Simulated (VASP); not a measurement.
A run of VASP 6.6.1:

The input INCAR:

```
  ALGO = Normal
  EDIFF = 1E-7
  EDIFFG = -0.002
  ENCUT = 600
  GGA = PS
  GGA_COMPAT = F
  IBRION = 2
  ISIF = 3
  ISMEAR = 0
  LASPH = T
  LCHARG = F
  LREAL = F
  LWAVE = F
  NELM = 120
  NELMIN = 4
  NSW = 100
  PREC = Accurate
  SIGMA = 0.02
```

Contents of KPOINTS:

```
k-points
0
Gamma
  8 8 8
```

Contents of POSCAR:

```
SrTiO3
1.0
    3.9127013100      0.0000000000      0.0000000000
    0.0000000000      3.9127013100      0.0000000000
    0.0000000000      0.0000000000      3.9127013100
Sr Ti O
1 1 3
Direct
    0.0000000000      0.0000000000      0.0000000000
    0.5000000000      0.5000000000      0.5000000000
    0.5000000000      0.0000000000      0.5000000000
    0.5000000000      0.5000000000      0.0000000000
    0.0000000000      0.5000000000      0.5000000000
```

Potentials or basis: VASP PAW PBE potentials, release 64 (Sr_sv, Ti_sv, O).

Command:

```sh
$ cat potpaw_PBE.64/Sr_sv/POTCAR potpaw_PBE.64/Ti_sv/POTCAR potpaw_PBE.64/O/POTCAR > POTCAR
$ mpirun -np 1 vasp_std > vasp.out
```

Hardware: 1 thread of Intel(R) Xeon(R) Processor (Emerald Rapids) (shared host).

Question: How long does it take, and how much memory?

Answer: Wall time 110 s on 1 thread of Intel(R) Xeon(R) Processor (Emerald Rapids), on a shared host, peak memory 0.23 GiB. Counts: scf iterations 41, k points 35, ion steps 3.
